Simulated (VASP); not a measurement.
# Li4MoAs2 (I4/mmm) in VASP: notebook, part 2 of 2

VASP 6.6.1. Earlier steps stand in the parts before.

**3. Relaxation of cell and atoms, PBE**

This run uses another cell than the first one, of 14.26 Å³/atom.

Input file INCAR:

```
SYSTEM = Li4MoAs2
PREC = Accurate
ENCUT = 600
EDIFF = 1E-6
ISMEAR = 0
SIGMA = 0.1
LREAL = .False.
LASPH = .True.
NELM = 100
ALGO = Normal
ISIF = 3
LWAVE = .False.
LCHARG = .False.
GGA = PE
IBRION = 2
NSW = 90
EDIFFG = -0.04
```

Input file KPOINTS:

```
Automatic mesh
0
Gamma
  6 6 6
  0 0 0
```

Input file POSCAR:

```
Li4MoAs2
1.0
   -1.9706012064      1.9706012064      6.4269196584
    1.9706012064     -1.9706012064      6.4269196584
    1.9706012064      1.9706012064     -6.4269196584
Li Mo As
4 1 2
Direct
    0.5000000000      0.0000000000      0.5000000000
    0.0000000000      0.5000000000      0.5000000000
    0.1533100000      0.1533100000      0.0000000000
    0.8466900000      0.8466900000      0.0000000000
    0.0000000000      0.0000000000      0.0000000000
    0.3537700000      0.3537700000      0.0000000000
    0.6462300000      0.6462300000      0.0000000000
```

Potentials or basis: VASP PAW PBE potentials, release 64 (Li_sv, Mo_sv, As).

Started as:

```bash
$ cat potpaw_PBE.64/Li_sv/POTCAR potpaw_PBE.64/Mo_sv/POTCAR potpaw_PBE.64/As/POTCAR > POTCAR
$ mpirun -np 1 vasp_std > vasp.out
```

OUTCAR:

```text
SYSTEM = Li4MoAs2
   PREC = Accurate
   ENCUT = 600
   EDIFF = 1E-6
   ISMEAR = 0
   LREAL = .False.
   LASPH = .True.
   NELM = 100
   ISIF = 3
   GGA = PE
   IBRION = 2
   NSW = 90
   EDIFFG = -0.04

 ion  position               nearest neighbor table
   1  0.500  0.000  0.500-   5 1.97   5 1.97   6 2.72   7 2.72   6 2.72   7 2.72
   2  0.000  0.500  0.500-   5 1.97   5 1.97   6 2.72   7 2.72   7 2.72   6 2.72
   3  0.153  0.153  0.000-   5 1.97   6 2.58
   4  0.847  0.847  0.000-   5 1.97   7 2.58
   5  0.000  0.000  0.000-   1 1.97   2 1.97   2 1.97   1 1.97   3 1.97   4 1.97
   6  0.354  0.354  0.000-   3 2.58   1 2.72   2 2.72   1 2.72   2 2.72
   7  0.646  0.646  0.000-   4 2.58   2 2.72   1 2.72   1 2.72   2 2.72

  LATTYP: Found a body centered tetragonal cell.
 ALAT       =     3.9412024128
 C/A-ratio  =     3.2614004485

  Lattice vectors:

 A1 = (  -1.9706012064,   1.9706012064,   6.4269196584)
 A2 = (   1.9706012064,  -1.9706012064,   6.4269196584)
 A3 = (   1.9706012064,   1.9706012064,  -6.4269196584)

Analysis of symmetry for initial positions (statically):
=====================================================================
 Subroutine PRICEL returns:
 Original cell was already a primitive cell.

 Routine SETGRP: Setting up the symmetry group for a
 body centered tetragonal supercell.

 Subroutine GETGRP returns: Found 16 space group operations
[... 184 lines left out ...]
  Total       10.4402247     10.4402247     12.6544370      0.0000000      0.0000000      0.0000000
  in kB      167.5560360    167.5560360    203.0921133      0.0000000      0.0000000      0.0000000
  external PRESSURE =     179.4013951 kB  Pullay stress =       0.0000000 kB
[... 104 lines left out ...]
  FREE ENERGIE OF THE ION-ELECTRON SYSTEM (eV)
  ---------------------------------------------------
  free  energy   TOTEN  =       -22.4739505983 eV

  energy  without entropy=      -22.4514714223  energy(sigma->0) =      -22.46271101

[... ionic steps 4 to 9 ...]

--------------------------------------- Ionic step       10  -------------------------------------------

 number of electron      36.0000007 magnetization

 E-fermi :   3.2317     XC(G=0):  -8.6386

 val. band max:        3.2129890482   @ k =  -0.1667   0.3333   0.1667
 cond. band min:       3.2317613812   @ k =  -0.3333  -0.3333   0.1667
 fundamental gap:      0.0187723330
 Fermi energy:         3.2317250627

 k-point     1 :       0.0000    0.0000    0.0000
  band No.  band energies     occupation
      1     -56.8406      2.00000
      2     -43.6243      2.00000
      3     -43.6220      2.00000
      4     -42.3374      2.00000
      5     -42.3337      2.00000
      6     -31.0642      2.00000
[... 672 lines left out ...]
--------------------------------------- Ionic step       12  -------------------------------------------

 number of electron      36.0000007 magnetization

 Free energy of the ion-electron system (eV)
  ---------------------------------------------------
  ext. energy  EPLUGINS =         0.00000000
  ---------------------------------------------------
  free energy    TOTEN  =       -23.54550719 eV

  energy without entropy =      -23.52044853  energy(sigma->0) =      -23.53297786

 E-fermi :   3.3515     XC(G=0):  -8.6874

 val. band max:        3.3296540334   @ k =  -0.1667   0.3333   0.1667
 cond. band min:       3.3522416225   @ k =  -0.3333  -0.3333   0.1667
 fundamental gap:      0.0225875891
 Fermi energy:         3.3514570922

 k-point     1 :       0.0000    0.0000    0.0000
  band No.  band energies     occupation
      1     -56.7015      2.00000
      2     -43.5242      2.00000
      3     -43.5217      2.00000
      4     -42.2315      2.00000
      5     -42.2276      2.00000
      6     -30.9308      2.00000
[... 625 lines left out ...]
  FREE ENERGIE OF THE ION-ELECTRON SYSTEM (eV)
  ---------------------------------------------------
  free  energy   TOTEN  =       -23.5455071854 eV

  energy  without entropy=      -23.5204485319  energy(sigma->0) =      -23.53297786

 reached required accuracy - stopping structural energy minimisation
```

OSZICAR:

```text
N       E                     dE             d eps       ncg     rms          rms(c)
DAV:   1     0.316436769828E+03    0.31644E+03   -0.18720E+04  1320   0.185E+03
DAV:   2     0.981339968761E+01   -0.30662E+03   -0.29937E+03  1450   0.466E+02
DAV:   3    -0.206305934061E+02   -0.30444E+02   -0.29404E+02  2352   0.924E+01
[... 140 lines left out ...]
DAV:   2    -0.235464072728E+02    0.77667E-02   -0.21206E-02  1436   0.939E-01    0.240E-01
DAV:   3    -0.235470780931E+02   -0.67082E-03   -0.17041E-02  1574   0.458E-01    0.285E-01
DAV:   4    -0.235454699089E+02    0.16082E-02   -0.81407E-03  1568   0.280E-01    0.764E-02
DAV:   5    -0.235455048595E+02   -0.34951E-04   -0.33012E-04  1788   0.885E-02    0.159E-02
DAV:   6    -0.235455069768E+02   -0.21172E-05   -0.24614E-05  1698   0.225E-02    0.717E-03
DAV:   7    -0.235455071854E+02   -0.20858E-06   -0.18239E-06  1154   0.923E-03
  12 F= -.23545507E+02 E0= -.23532978E+02  d E =-.198858E-02
```

CONTCAR:

```text
Li4MoAs2
   1.00000000000000
    -2.2690213378080166    2.2690213378080166    6.5360105300254867
     2.2690213378080166   -2.2690213378080166    6.5360105300254867
     2.2690213378080166    2.2690213378080166   -6.5360105300254867
  Li              Mo              As
     4     1     2
Direct
     0.5000000000000000    0.0000000000000000    0.5000000000000000
     0.0000000000000000    0.5000000000000000    0.5000000000000000
     0.2014255646837068    0.2014255646837068    0.0000000000000000
     0.7985744353162931    0.7985744353162931    1.0000000000000000
     0.0000000000000000    0.0000000000000000    0.0000000000000000
     0.4010910310315729    0.4010910310315729    0.0000000000000000
     0.5989089689684272    0.5989089689684272    0.0000000000000000

  0.00000000E+00  0.00000000E+00  0.00000000E+00
  0.00000000E+00  0.00000000E+00  0.00000000E+00
  0.00000000E+00  0.00000000E+00  0.00000000E+00
  0.00000000E+00  0.00000000E+00  0.00000000E+00
  0.00000000E+00  0.00000000E+00  0.00000000E+00
  0.00000000E+00  0.00000000E+00  0.00000000E+00
  0.00000000E+00  0.00000000E+00  0.00000000E+00
```

It took 13 min on 1 thread of Intel Xeon 6975P-C (Granite Rapids), shared host; peak memory 0.52 GiB.

What came out:

```
Free energy                           : -23.5455 eV
Relaxed volume                        : 19.23 Å³/atom
Relaxed cell                          : a = 7.281 Å, b = 7.281 Å, c = 7.281 Å, α = 143.69°, β = 143.69°, γ = 52.30°
Space group after relaxing (to 0.1 Å) : I4/mmm (No. 139)
Energy gained by relaxing             : 622.3 meV/atom
Ionic steps                           : 12
Pressure after relaxing               : -0.1 GPa
Largest force after relaxing          : 0.010 eV/Å
Band gap on the k mesh                : zero (bands 18 and 19 overlap by 0.34 eV)
```

Forces in eV/Å, atoms in the order of the input:
```
Li   0.000  0.000  0.000
Li   0.000  0.000  0.000
Li   0.000  0.000 -0.002
Li   0.000  0.000  0.002
Mo   0.000  0.000  0.000
As   0.000  0.000 -0.010
As   0.000  0.000  0.010
```

The path:
| step | energy change (eV) | largest force (eV/Å) | pressure (GPa) | volume (Å³) |
| --- | --- | --- | --- | --- |
| 1 | 0.0000 | 4.5032 | 17.94 | 99.83 |
| 2 | -2.9366 | 1.8281 | 1.97 | 124.72 |
| 3 | -3.2844 | 1.6214 | -2.36 | 139.84 |
| 4 | -3.7351 | 1.2397 | -1.89 | 136.57 |
| 5 | -4.1730 | 0.6682 | 0.34 | 129.13 |
| 6 | -4.2130 | 0.4997 | 1.69 | 126.38 |
| 7 | -4.2076 | 0.4117 | 2.55 | 125.02 |
| 8 | -4.3279 | 0.4913 | 1.27 | 132.18 |
| 9 | -4.3301 | 0.3774 | 1.36 | 131.33 |
| 10 | -4.3471 | 0.1924 | -0.75 | 136.59 |
| 11 | -4.3539 | 0.0218 | -0.05 | 134.66 |
| 12 | -4.3559 | 0.0095 | -0.06 | 134.60 |

Final structure:
```
Li Mo As
1.0
    -2.26902    2.26902    6.53601
     2.26902   -2.26902    6.53601
     2.26902    2.26902   -6.53601
Li Mo As
4 1 2
Direct
  0.50000 0.00000 0.50000
  0.00000 0.50000 0.50000
  0.20143 0.20143 0.00000
  0.79857 0.79857 0.00000
  0.00000 0.00000 0.00000
  0.40109 0.40109 0.00000
  0.59891 0.59891 0.00000
```

Caveat: the cutoff is under 1.25 times the usual one of these potentials, so pressure, stress and relaxed cells hold a basis-set (Pulay) error; the volume moved by over 15 % at a fixed basis, so the end points are rough.

**4. Single point, PBE**

This run uses another cell than the first one, of 19.70 Å³/atom.

Input file INCAR:

```
SYSTEM = Li4MoAs2
PREC = Accurate ; ENCUT = 520
EDIFF = 1E-6 ; ISMEAR = 0
SIGMA = 0.1 ; LREAL = .False.
LASPH = .True. ; NELM = 60
ALGO = Fast ; ISIF = 2
LWAVE = .False. ; LCHARG = .False.
GGA = PE ; NBANDS = 27
```

Input file KPOINTS:

```
regular mesh
0
Gamma
  12 12 12
  0 0 0
```

Input file POSCAR:

```
Li4MoAs2
1.0
   -2.3090160102      2.3090160102      6.4654603029
    2.3090160102     -2.3090160102      6.4654603029
    2.3090160102      2.3090160102     -6.4654603029
Li Mo As
4 1 2
Direct
    0.5000000000      0.0000000000      0.5000000000
    0.0000000000      0.5000000000      0.5000000000
    0.2036623089      0.2036623089      0.0000000000
    0.7963376911      0.7963376911      0.0000000000
    0.0000000000      0.0000000000      0.0000000000
    0.4038481851      0.4038481851      0.0000000000
    0.5961518149      0.5961518149      0.0000000000
```

Potentials or basis: VASP PAW PBE potentials, release 64 (Li_sv, Mo_sv, As).

Started as:

```bash
$ cat potpaw_PBE.64/Li_sv/POTCAR potpaw_PBE.64/Mo_sv/POTCAR potpaw_PBE.64/As/POTCAR > POTCAR
$ mpirun -np 1 vasp_std > vasp.out
```

OUTCAR:

```text
SYSTEM = Li4MoAs2
   PREC = Accurate
   ENCUT = 520
   EDIFF = 1E-6
   ISMEAR = 0
   LREAL = .False.
   LASPH = .True.
   NELM = 60
   ISIF = 2
   GGA = PE

 ion  position               nearest neighbor table
   1  0.500  0.000  0.500-   5 2.31   5 2.31   6 2.62   7 2.62   6 2.62   7 2.62
   2  0.000  0.500  0.500-   5 2.31   5 2.31   6 2.62   7 2.62   7 2.62   6 2.62
   3  0.204  0.204  0.000-   6 2.59   5 2.63
   4  0.796  0.796  0.000-   7 2.59   5 2.63
   5  0.000  0.000  0.000-   1 2.31   2 2.31   2 2.31   1 2.31   3 2.63   4 2.63
   6  0.404  0.404  0.000-   7 2.49   3 2.59   2 2.62   1 2.62   1 2.62   2 2.62
   7  0.596  0.596  0.000-   6 2.49   4 2.59   1 2.62   2 2.62   1 2.62   2 2.62

  LATTYP: Found a body centered tetragonal cell.
 ALAT       =     4.6180320204
 C/A-ratio  =     2.8000933187

  Lattice vectors:

 A1 = (  -2.3090160102,   2.3090160102,   6.4654603029)
 A2 = (   2.3090160102,  -2.3090160102,   6.4654603029)
 A3 = (   2.3090160102,   2.3090160102,  -6.4654603029)

Analysis of symmetry for initial positions (statically):
=====================================================================
[... 190 lines left out ...]

 k-point     1 :       0.0000    0.0000    0.0000
  band No.  band energies     occupation
      1     -56.7795      2.00000
      2     -43.7386      2.00000
      3     -43.7364      2.00000
      4     -42.3384      2.00000
      5     -42.3349      2.00000
      6     -30.9811      2.00000
[... 709 lines left out ...]
     26       7.3366      0.00000
     27       8.0258      0.00000

 [... further k-points ...]

------------------------ aborting loop because EDIFF is reached ----------------------------------------

  FORCE on cell =-STRESS in cart. coord.  units (eV):
  Direction    XX          YY          ZZ          XY          YZ          ZX
  --------------------------------------------------------------------------------------
  -------------------------------------------------------------------------------------
  Total        0.0634469      0.0634469      0.0622602      0.0000000     -0.0000000      0.0000000
  in kB        0.7372380      0.7372380      0.7234491      0.0000000     -0.0000000      0.0000000
  external PRESSURE =       0.7326417 kB  Pullay stress =       0.0000000 kB

 VOLUME and BASIS-vectors are now :
 -----------------------------------------------------------------------------
  energy-cutoff  :      520.00
  volume of cell :      137.88
      direct lattice vectors                 reciprocal lattice vectors
    -2.309016010  2.309016010  6.465460303     0.000000000  0.216542457  0.077334014
     2.309016010 -2.309016010  6.465460303     0.216542457  0.000000000  0.077334014
     2.309016010  2.309016010 -6.465460303     0.216542457  0.216542457  0.000000000

 POSITION                                       TOTAL-FORCE (eV/Angst)
 -----------------------------------------------------------------------------------
      0.00000      2.30902      0.00000         0.000000      0.000000      0.000000
      2.30902      0.00000      0.00000         0.000000      0.000000      0.000000
      0.00000      0.00000      2.63354         0.000000      0.000000      0.000532
      0.00000      0.00000     10.29738         0.000000      0.000000     -0.000532
      0.00000      0.00000      0.00000         0.000000      0.000000      0.000000
      0.00000      0.00000      5.22213        -0.000000     -0.000000     -0.037040
      0.00000      0.00000      7.70879        -0.000000     -0.000000      0.037040
 -----------------------------------------------------------------------------------
    total drift:                                0.000000      0.000000     -0.000000

  FREE ENERGIE OF THE ION-ELECTRON SYSTEM (eV)
  ---------------------------------------------------
  free  energy   TOTEN  =       -23.5804229332 eV

  energy  without entropy=      -23.5508170465  energy(sigma->0) =      -23.56561999
```

It took 33 min on 1 thread of Intel Xeon 6975P-C (Granite Rapids), shared host; peak memory 0.81 GiB.

What came out:

* Free energy: -23.5804 eV
* Largest force: 0.037 eV/Å
* Band gap on the k mesh: zero (bands 18 and 19 overlap by 0.37 eV)

Forces in eV/Å, atoms in the order of the input:
```
Li   0.000  0.000  0.000
Li   0.000  0.000  0.000
Li   0.000  0.000  0.001
Li   0.000  0.000 -0.001
Mo   0.000  0.000  0.000
As   0.000  0.000 -0.037
As   0.000  0.000  0.037
```

Caveat: the cutoff is under 1.25 times the usual one of these potentials, so pressure, stress and relaxed cells hold a basis-set (Pulay) error.

**5. The runs side by side**

```tsv
task	cell	k mesh	cutoff (eV)	gap on the mesh (eV)	largest force (eV/Å)
single point	a = 7.308 Å, angles 143.9, 143.9, 52.1°, 7 atoms, atomic positions A	6 × 6 × 6	520	none	0.02
relaxation of cell and atoms	relaxed from a = 7.005 Å, angles 147.3, 147.3, 46.9°, 7 atoms, atomic positions B	6 × 6 × 6	600	none	0.01
single point	a = 7.243 Å, angles 142.8, 142.8, 53.6°, 7 atoms, atomic positions C	12 × 12 × 12	520	none	0.04
```

Alike in all rows: level PBE; potentials or basis VASP PAW PBE potentials, release 64 (Li_sv, Mo_sv, As); no spin polarisation; smearing gaussian 0.1 eV.

Caveats: the cutoff is under 1.25 times the usual one of these potentials, so pressure, stress and relaxed cells hold a basis-set (Pulay) error; the volume moved by over 15 % at a fixed basis, so the end points are rough (at least some runs).

Absolute energies hang on the potentials; compare differences alone.

The gap in the log of VASP goes by the Fermi energy; the results here count the filled bands.